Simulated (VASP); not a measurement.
# MgPd (P1) in VASP: single point with LDA

Aim: the single point of MgPd with LDA.

All numbers are computed with VASP 6.6.1; they aren't measurements. Logs are shortened: lines on timing, memory, paths and dates and some standing lists are left out, and cuts for length are marked.

### 1 The cell of the first run

The typed cell holds 2 atoms: a = 3.160 Å, b = 3.160 Å, c = 3.160 Å, α = 90.00°, β = 90.00°, γ = 90.00°.

### 2 Single point, LDA

File INCAR:

```
  ALGO = Normal
  EDIFF = 1E-6
  ENCUT = 520
  ISIF = 2
  ISMEAR = -1
  LASPH = T
  LCHARG = F
  LREAL = F
  LWAVE = F
  NBANDS = 13
  NELM = 80
  PREC = Accurate
  SIGMA = 0.1
```

File KPOINTS:

```
k-points
0
Gamma
  6 6 6
```

File POSCAR:

```
MgPd
1.0
    3.1600000000      0.0000000000      0.0000000000
    0.0000000000      3.1600000000      0.0000000000
    0.0000000000      0.0000000000      3.1600000000
Mg Pd
1 1
Direct
    0.0301200000      0.0760700000      0.0069200000
    0.4951732911      0.5303400000      0.4926200000
```

Potentials or basis: VASP PAW LDA potentials, release 64 (Mg, Pd).

The run is started by

```sh
$ cat potpaw_LDA.64/Mg/POTCAR potpaw_LDA.64/Pd/POTCAR > POTCAR
$ mpirun -np 1 vasp_std > vasp.out
```

OUTCAR:

```text
EDIFF = 1E-6
   ENCUT = 520
   ISIF = 2
   ISMEAR = -1
   LASPH = T
   LREAL = F
   NELM = 80
   PREC = Accurate

 ion  position               nearest neighbor table
   1  0.030  0.076  0.007-   2 2.56   2 2.62   2 2.70   2 2.74   2 2.75   2 2.79   2 2.86   2 2.91

   2  0.495  0.530  0.493-   1 2.56   1 2.62   1 2.70   1 2.74   1 2.75   1 2.79   1 2.86   1 2.91

  LATTYP: Found a simple cubic cell.
 ALAT       =     3.1600000000

  Lattice vectors:

 A1 = (   3.1600000000,   0.0000000000,   0.0000000000)
 A2 = (   0.0000000000,   3.1600000000,   0.0000000000)
 A3 = (   0.0000000000,   0.0000000000,   3.1600000000)

Analysis of symmetry for initial positions (statically):
=====================================================================
 Subroutine PRICEL returns:
 Original cell was already a primitive cell.

 Routine SETGRP: Setting up the symmetry group for a
 simple cubic supercell.

 Subroutine GETGRP returns: Found  1 space group operations
 (whereof  1 operations were pure point group operations)
 out of a pool of 48 trial point group operations.

The static configuration has the point symmetry C_1 .

Analysis of symmetry for dynamics (positions and initial velocities):
=====================================================================
 Subroutine PRICEL returns:
 Original cell was already a primitive cell.

 Routine SETGRP: Setting up the symmetry group for a
 simple cubic supercell.

 Subroutine GETGRP returns: Found  1 space group operations
 (whereof  1 operations were pure point group operations)
 out of a pool of 48 trial point group operations.

The dynamic configuration has the point symmetry C_1 .

 Subroutine INISYM returns: Found  1 space group operations
 (whereof  1 operations are pure point group operations),
 and found     1 'primitive' translations

----------------------------------------------------------------------------------------

                                     Primitive cell

  volume of cell :      31.5545

  direct lattice vectors                    reciprocal lattice vectors
     3.160000000  0.000000000  0.000000000     0.316455696  0.000000000  0.000000000
     0.000000000  3.160000000  0.000000000     0.000000000  0.316455696  0.000000000
     0.000000000  0.000000000  3.160000000     0.000000000  0.000000000  0.316455696

  length of vectors
     3.160000000  3.160000000  3.160000000     0.316455696  0.316455696  0.316455696

  position of ions in fractional coordinates (direct lattice)
     0.030120000  0.076070000  0.006920000
     0.495173291  0.530340000  0.492620000

  ion indices of the primitive-cell ions
   primitive index   ion index
                 1           1
                 2           2

----------------------------------------------------------------------------------------

 KPOINTS: k-points

Automatic generation of k-mesh.
 Grid dimensions read from file:
 generate k-points for:    6    6    6

 Generating k-lattice:

  Cartesian coordinates                     Fractional coordinates (reciprocal lattice)
     0.052742616  0.000000000  0.000000000     0.166666667  0.000000000  0.000000000
     0.000000000  0.052742616  0.000000000     0.000000000  0.166666667  0.000000000
     0.000000000  0.000000000  0.052742616     0.000000000  0.000000000  0.166666667

  Length of vectors
     0.052742616  0.052742616  0.052742616

  Shift w.r.t. Gamma in fractional coordinates (k-lattice)
     0.000000000  0.000000000  0.000000000

 Subroutine IBZKPT returns following result:
 ===========================================

 Found    112 irreducible k-points:

 Following reciprocal coordinates:
            Coordinates               Weight
  0.000000  0.000000  0.000000      1.000000
  0.166667  0.000000  0.000000      2.000000
  0.000000  0.166667  0.000000      2.000000
  0.000000  0.000000  0.166667      2.000000
  0.333333  0.000000  0.000000      2.000000
  0.000000  0.333333  0.000000      2.000000
[... 16 lines left out ...]
  0.000000 -0.333333  0.166667      2.000000
 -0.166667  0.000000  0.333333      2.000000
 [... further k-points ...]
   k-points           NKPTS =    112   k-points in BZ     NKDIM =    112   number of bands    NBANDS=     13
   number of dos      NEDOS =    301   number of ions     NIONS =      2
   total plane-waves  NPLWV =  13824
   dimension x,y,z NGX =    24 NGY =   24 NGZ =   24
   dimension x,y,z NGXF=    48 NGYF=   48 NGZF=   48
   ions per type =               1   1
   NGX,Y,Z   is equivalent  to a cutoff of  12.63, 12.63, 12.63 a.u.
   NGXF,Y,Z  is equivalent  to a cutoff of  25.25, 25.25, 25.25 a.u.
 SYSTEM =  unknown system
   PREC   = accura    normal or accurate (medium, high low for compatibility)
   ISTART =      0    job   : 0-new  1-cont  2-samecut
   ICHARG =      2    charge: 1-file 2-atom 10-const
   ISPIN  =      1    spin polarized calculation?
   LNONCOLLINEAR =      F non collinear calculations
   LSORBIT =      F    spin-orbit coupling
   LASPH  =      T    aspherical Exc in radial PAW
   ENCUT  =  520.0 eV  38.22 Ry    6.18 a.u.   5.88  5.88  5.88*2*pi/ulx,y,z
   NELM   =     80;   NELMIN=  2; NELMDL= -5     # of ELM steps
   EDIFF  = 0.1E-05   stopping-criterion for ELM
   LREAL  =      F    real-space projection
   EDIFFG = 0.1E-04   stopping-criterion for IOM
   NSW    =      0    number of steps for IOM
   IBRION =     -1    ionic relax: 0-MD 1-quasi-New 2-CG
   NFREE  =      0    steps in history (QN), initial steepest desc. (CG)
   ISIF   =      2    stress and relaxation
   ISYM   =      2    0-nonsym 1-usesym 2-fastsym
   POTIM  = 0.5000    time-step for ionic-motion
   TEBEG  =    0.0;   TEEND  =   0.0 temperature during run
   PSTRESS=    0.0 pullay stress
   NELECT =      12.0000    total number of electrons
   NUPDOWN=      -1.0000    fix difference up-down
   EMIN   =  10.00;   EMAX   =-10.00  energy-range for DOS
   EFERMI =   0.00;   METHOD = LEGACY
   ISMEAR =    -1;   SIGMA  =   0.10  broadening in eV -4-tet -1-fermi 0-gaus
   EFERMI_NEDOS =   21; number of points for ismear=-14 and -15
   IALGO  =     38    algorithm
   IMIX   =      4    mixing-type and parameters
     AMIX     =   0.40;   BMIX     =  1.00
     AMIX_MAG =   1.60;   BMIX_MAG =  1.00
  volume/ion in A,a.u.               =      15.78       106.47
  Fermi-wavevector in a.u.,A,eV,Ry     =   1.186082  2.241371 19.140557  1.406791
  Thomas-Fermi vector in A             =   2.322263
   LORBIT       =      0    0 simple, 1 ext, 2 COOP (PROOUT), +10 PAW based schemes
   GGA     = CA    functional components
   LHFCALC =     F    Hartree Fock is set to
   AEXX    =    0.0000 exact exchange contribution
   IVDW    =     0    specifies the selected vdW correction
   LEPSILON=     F    determine dielectric tensor
   LRPA    =     F    only Hartree local field effects (RPA)
 non-spin polarized calculation
  energy-cutoff  :      520.00
  volume of cell :       31.55
 maximum number of plane-waves:       872
   NGX = 11   NGY = 11   NGZ = 11

 number of electron      12.0000000 magnetization

 Free energy of the ion-electron system (eV)
  ---------------------------------------------------
  ext. energy  EPLUGINS =         0.00000000
  ---------------------------------------------------
  free energy    TOTEN  =        -9.75816047 eV

  energy without entropy =       -9.71292298  energy(sigma->0) =       -9.73554172

 E-fermi :   6.4858     XC(G=0): -11.5021

 val. band max:        6.3733238907   @ k =  -0.1667   0.5000   0.1667
 cond. band min:       6.5129360580   @ k =   0.1667   0.3333   0.5000
 fundamental gap:      0.1396121673
 Fermi energy:         6.4858186638

 k-point     1 :       0.0000    0.0000    0.0000
  band No.  band energies     occupation
      1      -1.0619      2.00000
      2       2.5085      2.00000
      3       2.5204      2.00000
      4       4.4883      2.00000
      5       4.5219      2.00000
      6       4.5241      2.00000
      7      13.4911      0.00000
      8      13.5423      0.00000
      9      13.6040      0.00000
     10      16.5145      0.00000
     11      16.5448      0.00000
     12      20.6496      0.00000
     13      25.6353      0.00000

 k-point     2 :       0.1667    0.0000    0.0000
  band No.  band energies     occupation
      1      -0.6094      2.00000
      2       2.5986      2.00000
      3       2.7002      2.00000
      4       4.2879      2.00000
      5       4.3088      2.00000
      6       4.5361      2.00000
      7      10.9341      0.00000
      8      14.1415      0.00000
      9      14.1945      0.00000
     10      16.2087      0.00000
     11      18.1809      0.00000
     12      22.3594      0.00000
     13      23.9272      0.00000

 k-point     3 :       0.0000    0.1667    0.0000
  band No.  band energies     occupation
      1      -0.6102      2.00000
      2       2.5944      2.00000
      3       2.7044      2.00000
      4       4.2955      2.00000
      5       4.3090      2.00000
      6       4.5292      2.00000
      7      10.9358      0.00000
      8      14.1458      0.00000
      9      14.1867      0.00000
     10      16.1963      0.00000
     11      18.2076      0.00000
     12      22.3511      0.00000
     13      23.9228      0.00000
[... 305 lines left out ...]
 k-point    23 :       0.0000   -0.3333    0.1667
  band No.  band energies     occupation
      1       0.9723      2.00000
      2       2.8284      2.00000
      3       3.1294      2.00000
      4       3.9121      2.00000
      5       3.9779      2.00000
      6       4.3717      2.00000
      7       8.1453      0.00000
      8      12.8055      0.00000
      9      15.9983      0.00000
     10      16.3588      0.00000
     11      19.3136      0.00000
     12      21.4501      0.00000
     13      21.6298      0.00000

 k-point    24 :      -0.1667    0.0000    0.3333
  band No.  band energies     occupation
      1       0.9793      2.00000
      2       2.8326      2.00000
      3       3.1298      2.00000
      4       3.8919      2.00000
      5       3.9761      2.00000
      6       4.3869      2.00000
      7       8.1371      0.00000
      8      12.8051      0.00000
      9      16.0069      0.00000
     10      16.3838      0.00000
     11      19.2578      0.00000
     12      21.4452      0.00000
     13      21.6667      0.00000

 [... further k-points ...]

------------------------ aborting loop because EDIFF is reached ----------------------------------------

  FORCE on cell =-STRESS in cart. coord.  units (eV):
  Direction    XX          YY          ZZ          XY          YZ          ZX
  --------------------------------------------------------------------------------------
  -------------------------------------------------------------------------------------
  Total       -0.8249594     -0.8900543     -0.7435454      0.2061304      0.0874206      0.0688835
  in kB      -41.8872562    -45.1924469    -37.7534660     10.4662551      4.4387770      3.4975560
  external PRESSURE =     -41.6110564 kB  Pullay stress =       0.0000000 kB

 VOLUME and BASIS-vectors are now :
 -----------------------------------------------------------------------------
  energy-cutoff  :      520.00
  volume of cell :       31.55
      direct lattice vectors                 reciprocal lattice vectors
     3.160000000  0.000000000  0.000000000     0.316455696  0.000000000  0.000000000
     0.000000000  3.160000000  0.000000000     0.000000000  0.316455696  0.000000000
     0.000000000  0.000000000  3.160000000     0.000000000  0.000000000  0.316455696

 POSITION                                       TOTAL-FORCE (eV/Angst)
 -----------------------------------------------------------------------------------
      0.09518      0.24038      0.02187        -0.457271     -0.583593     -0.192904
      1.56475      1.67587      1.55668         0.457271      0.583593      0.192904
 -----------------------------------------------------------------------------------
    total drift:                               -0.000232     -0.000216     -0.000134

  FREE ENERGIE OF THE ION-ELECTRON SYSTEM (eV)
  ---------------------------------------------------
  free  energy   TOTEN  =        -9.7581604682 eV

  energy  without entropy=       -9.7129229759  energy(sigma->0) =       -9.73554172
```

It took 20 s on 1 thread of AMD EPYC 7R13 (Zen 3), shared host; peak memory 0.14 GiB.

Results:

- Free energy: -9.7582 eV
- Pressure: -4.2 GPa
- Largest force: 0.766 eV/Å
- Band gap on the k mesh: zero (bands 6 and 7 overlap by 3.69 eV)

Forces on the atoms (eV/Å):
```
Mg  -0.457 -0.584 -0.193
Pd   0.457  0.584  0.193
```

Caveat: the cell stands under tension.
